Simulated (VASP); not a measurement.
# MgSe: single point with PBE

The system is MgSe.

```xyz
2
Lattice="0.0000 2.7363 2.7363 2.7363 0.0000 2.7363 2.7363 2.7363 0.0000" Properties=species:S:1:pos:R:3 pbc="T T T"
Mg    0.0000    0.0000    0.0000
Se    2.7363    2.7363    2.7363
```

```
Program                : VASP 6.6.1
Task                   : single point
Functional             : PBE
Potentials or basis    : VASP PAW PBE potentials, release 64 (Mg, Se)
Cutoff                 : 600 eV
k mesh                 : 10 × 10 × 10
Occupations            : gaussian, width 0.01 eV
Spin                   : no spin polarisation
Dipole correction      : no
Further INCAR settings : ALGO = Normal; EDIFF = 1e-06; NBANDS = 11
```

The pressure is 1.1 GPa and the band gap on the k mesh is 1.78 eV, indirect (least direct gap 2.52 eV).

Levels at points of the mesh, in eV from the valence-band top:
```tsv
k point	band 2	band 3	band 4	band 5	band 6	band 7
(0.00, 0.00, 0.00)	0.00	0.00	0.00	2.52	7.42	7.42
(0.50, 0.00, 0.00)	-4.89	-0.57	-0.57	3.81	6.08	6.08
(0.50, 0.50, 0.00)	-4.20	-1.76	-1.76	1.78	3.99	11.63
```

It took 29 s on 1 thread of Intel Xeon 8259CL, with other jobs on the host, peak memory 0.19 GiB.

A k mesh can miss the band edges. PBE gaps usually lie below the measured ones, often by a third to a half.
